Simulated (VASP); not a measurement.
Write the native input for VASP 6.6.1 that does the following.

* Task: single point
* Functional: PBE
* Dispersion: D3(BJ)
* Potentials or basis: VASP PAW PBE potentials, release 64 (W_sv, Se)
* Cutoff: 400 eV
* k mesh: 9 × 9 × 1
* Occupations: gaussian, width 0.1 eV
* Spin: no spin polarisation
* Dipole correction: yes
* Further INCAR settings: ALGO = Normal; EDIFF = 1e-06; NBANDS = 20; NELMDL = -8

The structure of WSe2 lies in POSCAR:

```
WSe2
1.0
    3.2437854219      0.0000000000      0.0000000000
   -1.6218927110      2.8092005798      0.0000000000
    0.0000000000      0.0000000000     20.1282459316
W Se
1 2
Direct
    0.0000000000      0.0000000000      0.2851278241
    0.3333333333      0.6666666667      0.3715299364
    0.6666666667      0.3333333333      0.1987257118
```

One way to write it, as run:

INCAR

```
SYSTEM = WSe2
PREC     = Accurate       ! precision mode
ENCUT    = 400            ! plane-wave cutoff, eV
EDIFF    = 1E-6           ! SCF threshold, eV
ISMEAR   = 0              ! smearing method
SIGMA    = 0.1            ! smearing width, eV
LREAL    = .FALSE.        ! projectors in reciprocal space
LASPH    = .TRUE.         ! aspherical terms in the spheres
NELM     = 120            ! most SCF steps
ALGO     = Normal         ! electronic algorithm
ISIF     = 2              ! what is computed and relaxed
LWAVE    = .FALSE.        ! write WAVECAR
LCHARG   = .FALSE.        ! write CHGCAR
LDIPOL   = .TRUE.       
IDIPOL   = 3            
DIPOL    = 0.5 0.5 0.285
GGA      = PE             ! functional
IVDW     = 12             ! dispersion correction
NBANDS   = 20             ! bands
GGA_COMPAT= .FALSE.      
NELMDL   = -8
```

KPOINTS

```
regular mesh
0
G
  9 9 1
  0 0 0
```

Potentials or basis: VASP PAW PBE potentials, release 64 (W_sv, Se).

Launch:

```bash
$ cat potpaw_PBE.64/W_sv/POTCAR potpaw_PBE.64/Se/POTCAR > POTCAR
$ mpirun -np 1 vasp_std > vasp.out
```

Results of the run:

| Item | Value |
| --- | --- |
| Largest force | 0.003 eV/Å |
| Band gap on the k mesh | zero (bands 13 and 14 overlap by 0.47 eV) |
| Dispersion energy per atom | -0.343 eV |

Caveat: spin-orbit coupling is left out, which moves the levels of the heavy elements.

Wall time 50 s on 1 thread of Intel Xeon 8481C (shared host), peak memory 0.27 GiB.
